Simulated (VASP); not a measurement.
# Al4CN4 in VASP: notebook

The runs below take Al4CN4 through single point, with LDA.

Everything below comes from runs of VASP 6.6.1. Logs are shortened: lines on timing, memory, paths and dates and some standing lists are left out, and cuts for length are marked.

### Step 1. The cell of the first run

The cell holds a slab with vacuum, 9 atoms: a = 3.089 Å, b = 3.089 Å, c = 23.442 Å, α = 90.00°, β = 90.00°, γ = 120.00°.

### Step 2. Single point, LDA, collinear spin

INCAR reads:

```
  PREC = Accurate
  ENCUT = 520
  EDIFF = 1E-6
  ISMEAR = 0
  SIGMA = 0.05
  LREAL = False
  LASPH = True
  NELM = 150
  ALGO = Normal
  ISIF = 2
  LWAVE = False
  LCHARG = True
  ISPIN = 2
  MAGMOM = 0 0 0 0 0 0 0 0 2
  LORBIT = 11
  LDIPOL = True
  IDIPOL = 3
  DIPOL = 0.5 0.5 0.369
  LELF = True
  LVHAR = True
  LVACPOTAV = True
  NBANDS = 32
```

KPOINTS reads:

```
Automatic mesh
0
Gamma
  9 9 1
```

POSCAR reads:

```
Al4CN4
1.0
    3.0886572978      0.0000000000      0.0000000000
   -1.5443286489      2.6748556835      0.0000000000
    0.0000000000      0.0000000000     23.4417423460
N Al C
4 4 1
Direct
    0.3333333333      0.6666666667      0.1706357804
    0.6666666667      0.3333333333      0.2760679086
    0.3333333333      0.6666666667      0.3837737194
    0.6666666667      0.3333333333      0.4878740814
    0.6666666667      0.3333333333      0.1955203112
    0.3333333333      0.6666666667      0.3009524394
    0.6666666667      0.3333333333      0.4041582755
    0.3333333333      0.6666666667      0.5094221312
    0.3333333333      0.6666666667      0.5969134645
```

Potentials or basis: VASP PAW LDA potentials, release 64 (N, Al, C).

The run is started by

```sh
cat potpaw_LDA.64/N/POTCAR potpaw_LDA.64/Al/POTCAR potpaw_LDA.64/C/POTCAR > POTCAR
mpirun -np 1 vasp_std > vasp.out
```

OUTCAR:

```text
PREC = Accurate
   ENCUT = 520
   EDIFF = 1E-6
   ISMEAR = 0
   LREAL = False
   LASPH = True
   NELM = 150
   ISIF = 2
   ISPIN = 2
   LORBIT = 11

 ion  position               nearest neighbor table
   1  0.333  0.667  0.171-   5 1.88   5 1.88   5 1.88
   2  0.667  0.333  0.276-   6 1.88   6 1.88   6 1.88   5 1.89
   3  0.333  0.667  0.384-   7 1.85   7 1.85   7 1.85   6 1.94
   4  0.667  0.333  0.488-   8 1.85   8 1.85   8 1.85   7 1.96
   5  0.667  0.333  0.196-   1 1.88   1 1.88   1 1.88   2 1.89   6 3.05   6 3.05   6 3.05
   6  0.333  0.667  0.301-   2 1.88   2 1.88   2 1.88   3 1.94   7 3.01   7 3.01   7 3.01   5 3.05
                             5 3.05   5 3.05
   7  0.667  0.333  0.404-   3 1.85   3 1.85   3 1.85   4 1.96   6 3.01   6 3.01   6 3.01   8 3.04
                             8 3.04   8 3.04
   8  0.333  0.667  0.509-   4 1.85   4 1.85   4 1.85   9 2.05   7 3.04   7 3.04   7 3.04
   9  0.333  0.667  0.597-   8 2.05

  LATTYP: Found a hexagonal cell.
 ALAT       =     3.0886572978
 C/A-ratio  =     7.5896223135

  Lattice vectors:

 A1 = (   3.0886572978,   0.0000000000,   0.0000000000)
 A2 = (  -1.5443286489,   2.6748556835,   0.0000000000)
 A3 = (   0.0000000000,   0.0000000000,  23.4417423460)

Analysis of symmetry for initial positions (statically):
=====================================================================
 Subroutine PRICEL returns:
 Original cell was already a primitive cell.

 Routine SETGRP: Setting up the symmetry group for a
 hexagonal supercell.

 Subroutine GETGRP returns: Found  6 space group operations
 (whereof  6 operations were pure point group operations)
 out of a pool of 24 trial point group operations.

The static configuration has the point symmetry C_3v.

Analysis of symmetry for dynamics (positions and initial velocities):
=====================================================================
 Subroutine PRICEL returns:
 Original cell was already a primitive cell.

 Routine SETGRP: Setting up the symmetry group for a
 hexagonal supercell.

 Subroutine GETGRP returns: Found  6 space group operations
 (whereof  6 operations were pure point group operations)
 out of a pool of 24 trial point group operations.

The dynamic configuration has the point symmetry C_3v.

Analysis of structural, dynamic, and magnetic symmetry:
=====================================================================
 Subroutine PRICEL returns:
 Original cell was already a primitive cell.

 Routine SETGRP: Setting up the symmetry group for a
 hexagonal supercell.

 Subroutine GETGRP returns: Found  6 space group operations
 (whereof  6 operations were pure point group operations)
 out of a pool of 24 trial point group operations.

The overall configuration has the point symmetry C_3v.

 Subroutine INISYM returns: Found  6 space group operations
 (whereof  6 operations are pure point group operations),
 and found     1 'primitive' translations

----------------------------------------------------------------------------------------

                                     Primitive cell

  volume of cell :     193.6689

  direct lattice vectors                    reciprocal lattice vectors
     3.088657298  0.000000000  0.000000000     0.323765282  0.186925973  0.000000000
    -1.544328649  2.674855684  0.000000000     0.000000000  0.373851945  0.000000000
     0.000000000  0.000000000 23.441742346     0.000000000  0.000000000  0.042658945

  length of vectors
     3.088657298  3.088657298 23.441742346     0.373851945  0.373851945  0.042658945

  position of ions in fractional coordinates (direct lattice)
     0.333333333  0.666666667  0.170635780
     0.666666667  0.333333333  0.276067909
     0.333333333  0.666666667  0.383773719
     0.666666667  0.333333333  0.487874081
     0.666666667  0.333333333  0.195520311
     0.333333333  0.666666667  0.300952439
     0.666666667  0.333333333  0.404158276
     0.333333333  0.666666667  0.509422131
     0.333333333  0.666666667  0.596913464

  ion indices of the primitive-cell ions
   primitive index   ion index
                 1           1
[... 52 lines left out ...]
   dimension x,y,z NGX =    24 NGY =   24 NGZ =  180
   dimension x,y,z NGXF=    48 NGYF=   48 NGZF=  360
   ions per type =               4   4   1
   NGX,Y,Z   is equivalent  to a cutoff of  12.92, 12.92, 12.77 a.u.
   NGXF,Y,Z  is equivalent  to a cutoff of  25.84, 25.84, 25.53 a.u.
 SYSTEM =  unknown system
   PREC   = accura    normal or accurate (medium, high low for compatibility)
   ISTART =      0    job   : 0-new  1-cont  2-samecut
   ICHARG =      2    charge: 1-file 2-atom 10-const
   ISPIN  =      2    spin polarized calculation?
   LNONCOLLINEAR =      F non collinear calculations
   LSORBIT =      F    spin-orbit coupling
   LASPH  =      T    aspherical Exc in radial PAW
   ENCUT  =  520.0 eV  38.22 Ry    6.18 a.u.   5.74  5.74 43.59*2*pi/ulx,y,z
   NELM   =    150;   NELMIN=  2; NELMDL= -5     # of ELM steps
   EDIFF  = 0.1E-05   stopping-criterion for ELM
   LREAL  =      F    real-space projection
[... 7 lines left out ...]
   TEBEG  =    0.0;   TEEND  =   0.0 temperature during run
   PSTRESS=    0.0 pullay stress
   NELECT =      36.0000    total number of electrons
   NUPDOWN=      -1.0000    fix difference up-down
   EMIN   =  10.00;   EMAX   =-10.00  energy-range for DOS
   EFERMI =   0.00;   METHOD = LEGACY
   ISMEAR =     0;   SIGMA  =   0.05  broadening in eV -4-tet -1-fermi 0-gaus
   EFERMI_NEDOS =   21; number of points for ismear=-14 and -15
   IALGO  =     38    algorithm
   IMIX   =      4    mixing-type and parameters
     AMIX     =   0.40;   BMIX     =  1.00
     AMIX_MAG =   1.60;   BMIX_MAG =  1.00
  volume/ion in A,a.u.               =      21.52       145.22
  Fermi-wavevector in a.u.,A,eV,Ry     =   0.934306  1.765582 11.876895  0.872927
  Thomas-Fermi vector in A             =   2.061097
   LORBIT       =     11    0 simple, 1 ext, 2 COOP (PROOUT), +10 PAW based schemes
   GGA     = CA    functional components
   LHFCALC =     F    Hartree Fock is set to
   AEXX    =    0.0000 exact exchange contribution
   IVDW    =     0    specifies the selected vdW correction
   LEPSILON=     F    determine dielectric tensor
   LRPA    =     F    only Hartree local field effects (RPA)
 spin polarized calculation
 Gauss-broadening in eV      SIGMA  =   0.05
  energy-cutoff  :      520.00
  volume of cell :      193.67
 maximum number of plane-waves:      5230
 NGX is ok and might be reduce to    24

 dipolmoment           0.000000      0.000000      0.086346 electrons x Angstroem

 number of electron      36.0000001 magnetization       0.9689149

 dipolmoment           0.000000      0.000000     -0.032744 electrons x Angstroem

 Free energy of the ion-electron system (eV)
  ---------------------------------------------------
  ext. energy  EPLUGINS =         0.00000000
  ---------------------------------------------------
  free energy    TOTEN  =       -66.16900311 eV

  energy without entropy =      -66.15711317  energy(sigma->0) =      -66.16305814

 E-fermi :  -0.8408     XC(G=0):  -6.1659

 val. band max:       -0.8508241640   @ k =   0.2222   0.1111   0.0000
 cond. band min:      -0.8402852825   @ k =   0.2222   0.2222   0.0000
 fundamental gap:      0.0105388815
 Fermi energy:        -0.8407647445

 spin component 1

 k-point     1 :       0.0000    0.0000    0.0000
  band No.  band energies     occupation
      1     -17.1969      1.00000
      2     -16.2846      1.00000
      3     -15.6004      1.00000
      4     -13.8637      1.00000
      5     -10.9336      1.00000
      6      -7.4930      1.00000
[... 385 lines left out ...]
     29       9.3383      0.00000
     30       9.5560      0.00000
 Fermi energy:        -0.8407647445

 spin component 2

 k-point     1 :       0.0000    0.0000    0.0000
  band No.  band energies     occupation
      1     -17.1721      1.00000
      2     -16.2411      1.00000
      3     -15.5726      1.00000
      4     -13.8645      1.00000
      5     -10.1955      1.00000
      6      -7.4187      1.00000
[... 385 lines left out ...]
     29       9.5572      0.00000
     30       9.6089      0.00000
 [bands above 30 left out]

------------------------ aborting loop because EDIFF is reached ----------------------------------------

  FORCE on cell =-STRESS in cart. coord.  units (eV):
  Direction    XX          YY          ZZ          XY          YZ          ZX
  --------------------------------------------------------------------------------------
  -------------------------------------------------------------------------------------
  Total       -1.7981923     -1.7981923     -1.2178063      0.0000000      0.0000000      0.0000000
  in kB      -14.8760197    -14.8760197    -10.0746233      0.0000000      0.0000000      0.0000000
  external PRESSURE =     -13.2755543 kB  Pullay stress =       0.0000000 kB

 VOLUME and BASIS-vectors are now :
 -----------------------------------------------------------------------------
  energy-cutoff  :      520.00
  volume of cell :      193.67
      direct lattice vectors                 reciprocal lattice vectors
     3.088657298  0.000000000  0.000000000     0.323765282  0.186925973  0.000000000
    -1.544328649  2.674855684  0.000000000     0.000000000  0.373851945  0.000000000
     0.000000000  0.000000000 23.441742346     0.000000000  0.000000000  0.042658945

 POSITION                                       TOTAL-FORCE (eV/Angst)
 -----------------------------------------------------------------------------------
     -0.00000      1.78324      4.00000        -0.000000     -0.000000      1.912604
      1.54433      0.89162      6.47151         0.000000     -0.000000      1.237692
     -0.00000      1.78324      8.99632        -0.000000      0.000000     -0.923967
      1.54433      0.89162     11.43662         0.000000     -0.000000     -0.897210
      1.54433      0.89162      4.58334         0.000000     -0.000000     -2.327514
     -0.00000      1.78324      7.05485         0.000000     -0.000000     -0.623771
      1.54433      0.89162      9.47417         0.000000     -0.000000      1.078081
     -0.00000      1.78324     11.94174        -0.000000      0.000000      0.486234
     -0.00000      1.78324     13.99269        -0.000000     -0.000000      0.057852
 -----------------------------------------------------------------------------------
    total drift:                               -0.000000     -0.000000      0.002947

  FREE ENERGIE OF THE ION-ELECTRON SYSTEM (eV)
  ---------------------------------------------------
  free  energy   TOTEN  =       -66.1690031071 eV

  energy  without entropy=      -66.1571131663  energy(sigma->0) =      -66.16305814

 vacuum level on the upper side and lower side of the slab         6.384         7.103

 total charge

# of ion       s       p       d       tot
------------------------------------------
    1        1.244   2.435   0.000   3.679
    2        1.218   2.615   0.000   3.834
    3        1.215   2.638   0.000   3.853
    4        1.217   2.615   0.000   3.832
    5        0.382   0.458   0.000   0.840
    6        0.374   0.456   0.000   0.831
    7        0.380   0.468   0.000   0.848
    8        0.387   0.456   0.000   0.842
    9        0.994   1.027   0.000   2.021
--------------------------------------------------
tot          7.411  13.169   0.000  20.579

 magnetization (x)

# of ion       s       p       d       tot
------------------------------------------
    1       -0.000  -0.001   0.000  -0.001
    2        0.000   0.001   0.000   0.001
    3        0.000   0.005   0.000   0.005
    4        0.003   0.049   0.000   0.053
    5        0.000  -0.000   0.000   0.000
    6        0.000   0.000   0.000   0.000
    7        0.001   0.003   0.000   0.004
    8        0.007   0.028   0.000   0.035
    9        0.044   0.398   0.000   0.442
--------------------------------------------------
tot          0.055   0.484   0.000   0.539
```

It took 10 min on 1 thread of AMD EPYC 9R45 (Zen 5), shared host; peak memory 0.31 GiB.

Results:

```yaml
Free_energy: -66.1690 eV
Largest_force: 2.328 eV/Å
Net_moment: 0.97 μB per cell
Site_moments: N -0.00, +0.00, +0.01, +0.05; Al +0.00, +0.04 (each value once); C +0.44 μB
Valence_electrons_inside_the_program's_atomic_spheres: N 3.68, 3.83, 3.85 (each value once); Al 0.84, 0.83, 0.85 (each value once); C 2.02
```

Forces in eV/Å, atoms in the order of the input:
```
N    0.000  0.000  1.913
N    0.000  0.000  1.238
N    0.000  0.000 -0.924
N    0.000  0.000 -0.897
Al   0.000  0.000 -2.328
Al   0.000  0.000 -0.624
Al   0.000  0.000  1.078
Al   0.000  0.000  0.486
C    0.000  0.000  0.058
```

Levels at points of the mesh, in eV from the Fermi level:
Spin up:
```csv
k point,band 16,band 17,band 18,band 19,band 20,band 21
"(0.00, 0.00, 0.00)",-0.49,0.11,0.11,2.03,2.03,3.81
```
Spin down:
```tsv
k point	band 15	band 16	band 17	band 18	band 19	band 20
(0.00, 0.00, 0.00)	-0.68	-0.11	0.11	0.11	2.86	2.86
```

Caveat: a moment this small can come from the mesh or the smearing.

(Part 1 of 2 ends here.)
